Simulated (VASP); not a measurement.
# CsRe3 (I4/mmm) in VASP: single point with PBE

Aim: the single point of CsRe3 with PBE.

All numbers are computed with VASP 6.6.1; they aren't measurements. Logs are shortened: lines on timing, memory, paths and dates and some standing lists are left out, and cuts for length are marked.

### Step 1. The cell of the first run

Symmetry: I4/mmm, No. 139, tetragonal system. Conventional cell: a = 4.302 Å, b = 4.302 Å, c = 9.609 Å, α = 90.00°, β = 90.00°, γ = 90.00°. Cs (site symmetry 4/mmm) has 12 Re at 3.04 to 3.22 Å within 4.0 Å. Within 4.0 Å of Re (site symmetry 4/mmm) lie 4 Cs at 3.04 Å and 8 Re at 3.22 Å. Re (site symmetry -4m2) has 8 Re at 3.04 to 3.22 Å and 4 Cs at 3.22 Å within 4.0 Å.

### Step 2. Single point, PBE

INCAR reads:

```
  PREC = Accurate
  ENCUT = 520
  EDIFF = 1E-7
  ISMEAR = 0
  SIGMA = 0.1
  LREAL = F
  LASPH = T
  NELM = 100
  ALGO = Normal
  ISIF = 2
  LWAVE = F
  LCHARG = T
  GGA = PE
  LELF = T
  LVHAR = T
  NBANDS = 23
```

KPOINTS reads:

```
regular mesh
0
Gamma
  6 6 6
```

POSCAR reads:

```
CsRe3
1.0
   -2.1508570004      2.1508570004      4.8045117411
    2.1508570004     -2.1508570004      4.8045117411
    2.1508570004      2.1508570004     -4.8045117411
Cs Re
1 3
Direct
    0.0000000000      0.0000000000      0.0000000000
    0.5000000000      0.5000000000      0.0000000000
    0.2500000000      0.7500000000      0.5000000000
    0.7500000000      0.2500000000      0.5000000000
```

Potentials or basis: VASP PAW PBE potentials, release 64 (Cs_sv, Re).

Run with:

```bash
$ cat potpaw_PBE.64/Cs_sv/POTCAR potpaw_PBE.64/Re/POTCAR > POTCAR
$ mpirun -np 1 vasp_std > vasp.out
```

OUTCAR:

```text
PREC = Accurate
   ENCUT = 520
   EDIFF = 1E-7
   ISMEAR = 0
   LREAL = F
   LASPH = T
   NELM = 100
   ISIF = 2
   GGA = PE

 ion  position               nearest neighbor table
   1  0.000  0.000  0.000-   2 3.04   2 3.04   2 3.04   2 3.04   4 3.22   3 3.22   4 3.22   3 3.22
                             4 3.22   4 3.22   3 3.22   3 3.22
   2  0.500  0.500  0.000-   1 3.04   1 3.04   1 3.04   1 3.04   4 3.22   3 3.22   4 3.22   4 3.22
                             3 3.22   3 3.22   4 3.22   3 3.22
   3  0.250  0.750  0.500-   4 3.04   4 3.04   4 3.04   4 3.04   2 3.22   1 3.22   2 3.22   2 3.22
                             1 3.22   1 3.22   2 3.22   1 3.22
   4  0.750  0.250  0.500-   3 3.04   3 3.04   3 3.04   3 3.04   2 3.22   1 3.22   2 3.22   1 3.22
                             2 3.22   2 3.22   1 3.22   1 3.22

  LATTYP: Found a body centered tetragonal cell.
 ALAT       =     4.3017140008
 C/A-ratio  =     2.2337662337

  Lattice vectors:

 A1 = (  -2.1508570004,   2.1508570004,   4.8045117411)
 A2 = (   2.1508570004,  -2.1508570004,   4.8045117411)
 A3 = (   2.1508570004,   2.1508570004,  -4.8045117411)

Analysis of symmetry for initial positions (statically):
=====================================================================
 Subroutine PRICEL returns:
 Original cell was already a primitive cell.

 Routine SETGRP: Setting up the symmetry group for a
 body centered tetragonal supercell.

 Subroutine GETGRP returns: Found 16 space group operations
 (whereof 16 operations were pure point group operations)
 out of a pool of 16 trial point group operations.

The static configuration has the point symmetry D_4h.

Analysis of symmetry for dynamics (positions and initial velocities):
=====================================================================
 Subroutine PRICEL returns:
 Original cell was already a primitive cell.

 Routine SETGRP: Setting up the symmetry group for a
 body centered tetragonal supercell.

 Subroutine GETGRP returns: Found 16 space group operations
 (whereof 16 operations were pure point group operations)
 out of a pool of 16 trial point group operations.

The dynamic configuration has the point symmetry D_4h.

 Subroutine INISYM returns: Found 16 space group operations
 (whereof 16 operations are pure point group operations),
 and found     1 'primitive' translations

----------------------------------------------------------------------------------------

                                     Primitive cell

  volume of cell :      88.9063

  direct lattice vectors                    reciprocal lattice vectors
    -2.150857000  2.150857000  4.804511741     0.000000000  0.232465478  0.104068848
     2.150857000 -2.150857000  4.804511741     0.232465478  0.000000000  0.104068848
     2.150857000  2.150857000 -4.804511741     0.232465478  0.232465478  0.000000000

  length of vectors
     5.686449221  5.686449221  5.686449221     0.254696924  0.254696924  0.328755831

  position of ions in fractional coordinates (direct lattice)
     0.000000000  0.000000000  0.000000000
     0.500000000  0.500000000  0.000000000
     0.250000000  0.750000000  0.500000000
     0.750000000  0.250000000  0.500000000

  ion indices of the primitive-cell ions
   primitive index   ion index
                 1           1
                 2           2
                 3           3
                 4           4

----------------------------------------------------------------------------------------

 KPOINTS: regular mesh

Automatic generation of k-mesh.
 Grid dimensions read from file:
 generate k-points for:    6    6    6

 Generating k-lattice:

  Cartesian coordinates                     Fractional coordinates (reciprocal lattice)
     0.000000000  0.038744246  0.017344808     0.166666667  0.000000000 -0.000000000
     0.038744246  0.000000000  0.017344808     0.000000000  0.166666667 -0.000000000
     0.038744246  0.038744246  0.000000000     0.000000000  0.000000000  0.166666667

  Length of vectors
     0.042449487  0.042449487  0.054792639

  Shift w.r.t. Gamma in fractional coordinates (k-lattice)
     0.000000000  0.000000000  0.000000000

 Subroutine IBZKPT returns following result:
 ===========================================

 Found     30 irreducible k-points:

 Following reciprocal coordinates:
            Coordinates               Weight
  0.000000  0.000000  0.000000      1.000000
  0.166667  0.000000  0.000000      8.000000
  0.333333  0.000000 -0.000000      8.000000
  0.500000  0.000000 -0.000000      4.000000
  0.166667  0.166667 -0.000000      8.000000
  0.333333  0.166667 -0.000000     16.000000
[... 16 lines left out ...]
 -0.333333 -0.333333  0.166667      8.000000
 -0.166667 -0.333333  0.166667      8.000000
 [... further k-points ...]
   k-points           NKPTS =     30   k-points in BZ     NKDIM =     30   number of bands    NBANDS=     23
   number of dos      NEDOS =    301   number of ions     NIONS =      4
   total plane-waves  NPLWV =  74088
   dimension x,y,z NGX =    42 NGY =   42 NGZ =   42
   dimension x,y,z NGXF=    84 NGYF=   84 NGZF=   84
   ions per type =               1   3
   NGX,Y,Z   is equivalent  to a cutoff of  12.28, 12.28, 12.28 a.u.
   NGXF,Y,Z  is equivalent  to a cutoff of  24.56, 24.56, 24.56 a.u.
 SYSTEM =  unknown system
   PREC   = accura    normal or accurate (medium, high low for compatibility)
   ISTART =      0    job   : 0-new  1-cont  2-samecut
   ICHARG =      2    charge: 1-file 2-atom 10-const
   ISPIN  =      1    spin polarized calculation?
   LNONCOLLINEAR =      F non collinear calculations
   LSORBIT =      F    spin-orbit coupling
   LASPH  =      T    aspherical Exc in radial PAW
   ENCUT  =  520.0 eV  38.22 Ry    6.18 a.u.  10.57 10.57 10.57*2*pi/ulx,y,z
   NELM   =    100;   NELMIN=  2; NELMDL= -5     # of ELM steps
   EDIFF  = 0.1E-06   stopping-criterion for ELM
   LREAL  =      F    real-space projection
   EDIFFG = 0.1E-05   stopping-criterion for IOM
   NSW    =      0    number of steps for IOM
   IBRION =     -1    ionic relax: 0-MD 1-quasi-New 2-CG
   NFREE  =      0    steps in history (QN), initial steepest desc. (CG)
   ISIF   =      2    stress and relaxation
   ISYM   =      2    0-nonsym 1-usesym 2-fastsym
   POTIM  = 0.5000    time-step for ionic-motion
   TEBEG  =    0.0;   TEEND  =   0.0 temperature during run
   PSTRESS=    0.0 pullay stress
   NELECT =      30.0000    total number of electrons
   NUPDOWN=      -1.0000    fix difference up-down
   EMIN   =  10.00;   EMAX   =-10.00  energy-range for DOS
   EFERMI =   0.00;   METHOD = LEGACY
   ISMEAR =     0;   SIGMA  =   0.10  broadening in eV -4-tet -1-fermi 0-gaus
   EFERMI_NEDOS =   21; number of points for ismear=-14 and -15
   IALGO  =     38    algorithm
   IMIX   =      4    mixing-type and parameters
     AMIX     =   0.40;   BMIX     =  1.00
     AMIX_MAG =   1.60;   BMIX_MAG =  1.00
  volume/ion in A,a.u.               =      22.23       149.99
  Fermi-wavevector in a.u.,A,eV,Ry     =   1.139737  2.153790 17.673960  1.298999
  Thomas-Fermi vector in A             =   2.276440
   LORBIT       =      0    0 simple, 1 ext, 2 COOP (PROOUT), +10 PAW based schemes
   GGA     = PE    functional components
   LHFCALC =     F    Hartree Fock is set to
   AEXX    =    0.0000 exact exchange contribution
   IVDW    =     0    specifies the selected vdW correction
   LEPSILON=     F    determine dielectric tensor
   LRPA    =     F    only Hartree local field effects (RPA)
 non-spin polarized calculation
 Gauss-broadening in eV      SIGMA  =   0.10
  energy-cutoff  :      520.00
  volume of cell :       88.91
 maximum number of plane-waves:      2428
   NGX = 21   NGY = 21   NGZ = 21

 number of electron      29.9999999 magnetization

 Free energy of the ion-electron system (eV)
  ---------------------------------------------------
  ext. energy  EPLUGINS =         0.00000000
  ---------------------------------------------------
  free energy    TOTEN  =       -26.57355207 eV

  energy without entropy =      -26.53880133  energy(sigma->0) =      -26.55617670

 E-fermi :   4.8390     XC(G=0): -11.5906

 val. band max:        4.8325609047   @ k =  -0.3333   0.1667   0.0000
 cond. band min:       4.8486122773   @ k =  -0.3333   0.3333   0.0000
 fundamental gap:      0.0160513726
 Fermi energy:         4.8389818164

 k-point     1 :       0.0000    0.0000    0.0000
  band No.  band energies     occupation
      1     -16.8689      2.00000
      2      -4.2186      2.00000
      3      -3.8845      2.00000
      4      -3.8845      2.00000
      5      -1.2986      2.00000
      6       1.4718      2.00000
[... 15 lines left out ...]
     22       8.5874      0.00000
     23       9.6258      0.00000

 k-point     2 :       0.1667    0.0000    0.0000
  band No.  band energies     occupation
      1     -16.8407      2.00000
      2      -4.3524      2.00000
      3      -4.2243      2.00000
      4      -3.9417      2.00000
      5      -0.7269      2.00000
      6       1.8550      2.00000
[... 15 lines left out ...]
     22       8.3408      0.00000
     23       9.5005      0.00000

 k-point     3 :       0.3333    0.0000   -0.0000
  band No.  band energies     occupation
      1     -16.7836      2.00000
      2      -4.9295      2.00000
      3      -4.3395      2.00000
      4      -4.0487      2.00000
      5       0.3802      2.00000
      6       2.0918      2.00000
[... 15 lines left out ...]
     22       8.0150      0.00000
     23       8.5422      0.00000

 k-point     4 :       0.5000    0.0000   -0.0000
  band No.  band energies     occupation
      1     -16.7547      2.00000
      2      -5.1721      2.00000
      3      -4.3787      2.00000
      4      -4.0989      2.00000
      5       1.4334      2.00000
      6       1.4732      2.00000
[... 15 lines left out ...]
     22       6.6787      0.00000
     23       8.6855      0.00000

 k-point     5 :       0.1667    0.1667   -0.0000
  band No.  band energies     occupation
      1     -16.8146      2.00000
      2      -4.5335      2.00000
      3      -4.2956      2.00000
      4      -4.0523      2.00000
      5      -0.1314      2.00000
      6       1.6879      2.00000
[... 15 lines left out ...]
     22       8.9690      0.00000
     23       9.2553      0.00000

 k-point     6 :       0.3333    0.1667   -0.0000
  band No.  band energies     occupation
      1     -16.7686      2.00000
      2      -4.8515      2.00000
      3      -4.3702      2.00000
      4      -4.1865      2.00000
      5       0.6942      2.00000
      6       1.7206      2.00000
[... 15 lines left out ...]
     22       7.9866      0.00000
     23       8.6087      0.00000

 k-point     7 :       0.5000    0.1667   -0.0000
  band No.  band energies     occupation
      1     -16.7484      2.00000
      2      -5.0394      2.00000
      3      -4.3359      2.00000
      4      -4.2255      2.00000
      5       1.3039      2.00000
      6       1.3670      2.00000
[... 353 lines left out ...]
     22       7.8068      0.00000
     23       8.8450      0.00000

 k-point    21 :      -0.3333    0.5000    0.1667
  band No.  band energies     occupation
      1     -16.7624      2.00000
      2      -4.7765      2.00000
      3      -4.5189      2.00000
      4      -4.1912      2.00000
      5       1.0408      2.00000
      6       1.4322      2.00000
[... 15 lines left out ...]
     22       6.9526      0.00000
     23       8.9021      0.00000

 k-point    22 :      -0.1667    0.5000    0.1667
  band No.  band energies     occupation
      1     -16.7752      2.00000
      2      -4.8975      2.00000
      3      -4.5029      2.00000
      4      -4.0207      2.00000
      5       0.9329      2.00000
      6       1.5845      2.00000
[... 15 lines left out ...]
     22       6.9955      0.00000
     23       9.6413      0.00000

 k-point    23 :      -0.3333   -0.3333    0.1667
  band No.  band energies     occupation
      1     -16.8020      2.00000
      2      -4.6675      2.00000
      3      -4.3077      2.00000
      4      -4.0652      2.00000
      5       0.6085      2.00000
      6       1.2781      2.00000
[... 15 lines left out ...]
     22       8.4120      0.00000
     23       8.9124      0.00000

 k-point    24 :      -0.1667   -0.3333    0.1667
  band No.  band energies     occupation
      1     -16.8279      2.00000
      2      -4.6014      2.00000
      3      -4.2035      2.00000
      4      -3.8987      2.00000
      5       0.0369      2.00000
      6       1.3591      2.00000
[... 15 lines left out ...]
     22       8.2865      0.00000
     23       9.7128      0.00000

 [... further k-points ...]

------------------------ aborting loop because EDIFF is reached ----------------------------------------

  FORCE on cell =-STRESS in cart. coord.  units (eV):
  Direction    XX          YY          ZZ          XY          YZ          ZX
  --------------------------------------------------------------------------------------
  -------------------------------------------------------------------------------------
  Total      -11.0062982    -11.0062982    -12.1640525      0.0000000      0.0000000     -0.0000000
  in kB     -198.3442121   -198.3442121   -219.2080725      0.0000000      0.0000000     -0.0000000
  external PRESSURE =    -205.2988322 kB  Pullay stress =       0.0000000 kB

 VOLUME and BASIS-vectors are now :
 -----------------------------------------------------------------------------
  energy-cutoff  :      520.00
  volume of cell :       88.91
      direct lattice vectors                 reciprocal lattice vectors
    -2.150857000  2.150857000  4.804511741     0.000000000  0.232465478  0.104068848
     2.150857000 -2.150857000  4.804511741     0.232465478  0.000000000  0.104068848
     2.150857000  2.150857000 -4.804511741     0.232465478  0.232465478  0.000000000

 POSITION                                       TOTAL-FORCE (eV/Angst)
 -----------------------------------------------------------------------------------
      0.00000      0.00000      0.00000         0.000000      0.000000      0.000000
      0.00000      0.00000      4.80451         0.000000      0.000000      0.000000
      2.15086      0.00000      2.40226        -0.000000     -0.000000     -0.000000
      0.00000      2.15086      2.40226         0.000000      0.000000     -0.000000
 -----------------------------------------------------------------------------------
    total drift:                               -0.000000      0.000000      0.000000

  FREE ENERGIE OF THE ION-ELECTRON SYSTEM (eV)
  ---------------------------------------------------
  free  energy   TOTEN  =       -26.5735520708 eV

  energy  without entropy=      -26.5388013284  energy(sigma->0) =      -26.55617670
```

Run time: 6 min. Hardware: 1 thread of Intel Xeon 8259CL, shared host; peak memory 0.28 GiB.

What came out:

```
Free energy            : -26.5736 eV
Pressure               : -20.5 GPa
Band gap on the k mesh : zero (bands 15 and 16 overlap by 0.71 eV)
```

Levels at points of the mesh, in eV from the Fermi level:
| k point | band 13 | band 14 | band 15 | band 16 | band 17 | band 18 |
| --- | --- | --- | --- | --- | --- | --- |
| (0.00, 0.00, 0.00) | -1.04 | -1.04 | -0.36 | 0.03 | 0.32 | 0.32 |
| (0.50, 0.00, 0.00) | -1.20 | -0.75 | -0.65 | -0.37 | 0.32 | 0.53 |
| (0.50, 0.50, 0.00) | -0.72 | -0.34 | -0.20 | -0.18 | -0.16 | 0.64 |
| (0.50, 0.50, 0.50) | -0.62 | -0.23 | 0.35 | 0.35 | 1.09 | 1.09 |

Caveat: the cell stands under tension; spin-orbit coupling is left out, which moves the levels of the heavy elements.
